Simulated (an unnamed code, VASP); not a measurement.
**Two plane-wave programs on CdS**

File INCAR:

```
PREC = Accurate ; ENCUT = 450
EDIFF = 1E-7 ; ISMEAR = 0
SIGMA = 0.02 ; LREAL = False
LASPH = True ; NELM = 120
ALGO = Normal ; ISIF = 2
LWAVE = False ; LCHARG = False
GGA = PS ; IBRION = 2
NSW = 60 ; EDIFFG = -0.002
GGA_COMPAT = False ; NELMIN = 4
```

KPOINTS

```
regular mesh
0
Gamma
  6 6 4
```

POSCAR

```
CdS
1.0
    4.2859173375      0.0000000000      0.0000000000
   -2.1429586687      3.7117132928      0.0000000000
    0.0000000000      0.0000000000      6.5511378208
Cd S
2 2
Direct
    0.3333333333      0.6666666667      0.0001621473
    0.6666666667      0.3333333333      0.5001621473
    0.3333333333      0.6666666667      0.3768378527
    0.6666666667      0.3333333333      0.8768378527
```

Input for the unnamed code:

```yaml
crystal:
  lattice:
    - [4.2859173375, 0.0, 0.0]
    - [-2.1429586687, 3.7117132928, 0.0]
    - [0.0, 0.0, 6.5511378208]
  atoms:
    - { symbol: Cd, position: [0.3333333333, 0.6666666667, 0.0001621473] }
    - { symbol: Cd, position: [0.6666666667, 0.3333333333, 0.5001621473] }
    - { symbol: S, position: [0.3333333333, 0.6666666667, 0.3768378527] }
    - { symbol: S, position: [0.6666666667, 0.3333333333, 0.8768378527] }
basis:
  ecutwfc: 420
kpoints:
  mp_grid: { grid: [6, 6, 4] }
hamiltonian:
  xc: pbesol
  pseudopotentials: { kind: paw, paw: { folder: soft_1 } }
scf:
  occupations: { method: gaussian, width: 0.02 }
output:
  forces: true
  stress: true
  eigenvalues: true
relax:
  adjacent_minimum: "off"
  f_tol: 0.002
  max_steps: 40
```

Change from the starting cell: strained cell.

Alike in both runs: task relaxation of the atoms; functional PBEsol; k mesh 6 × 6 × 4; occupations gaussian, width 0.02 eV; no spin polarisation.

|  | VASP | unnamed code |
| --- | --- | --- |
| version | VASP 6.6.1 | unnamed code |
| potentials or method | VASP PAW PBE potentials, release 64 (Cd, S) | scalar-relativistic, plane waves, PAW |
| plane-wave cutoff (eV) | 450 | 420 |
| valence electrons in the cell | 36 | 52 |

|  | VASP | unnamed code | unnamed code less VASP |
| --- | --- | --- | --- |
| gap on the k mesh at the Fermi level, each at its own relaxed structure (eV) | 0.94 | 0.94 | +0.001 |

VASP's potentials were made for PBE, not for PBEsol, and the unnamed code warns of the same on its side. VASP's potentials hold 36 valence electrons a cell and the unnamed code's 52, so a difference there can come from the potentials and not from the codes. The unnamed code's warnings: stress scf threshold loose.

How long it took:

|  | unnamed code | VASP |
| --- | --- | --- |
| wall time | 10 s | not given |
| run on | 8 threads | 1 core |
| processor | AMD EPYC 7571 | AMD EPYC 9755 |
| launch command | `dft run input.yaml --threads 8 --pin off --max-ram 22528MiB --backend cpu --events-out ev --progress --plain --runs-dir out` | `mpirun -np 1 vasp_std > vasp.out` |

Each time is that of a single run on a host shared with other jobs, which can slow it. The unnamed code's time covers its whole relaxation, of 4 steps. The unnamed code was a development build.
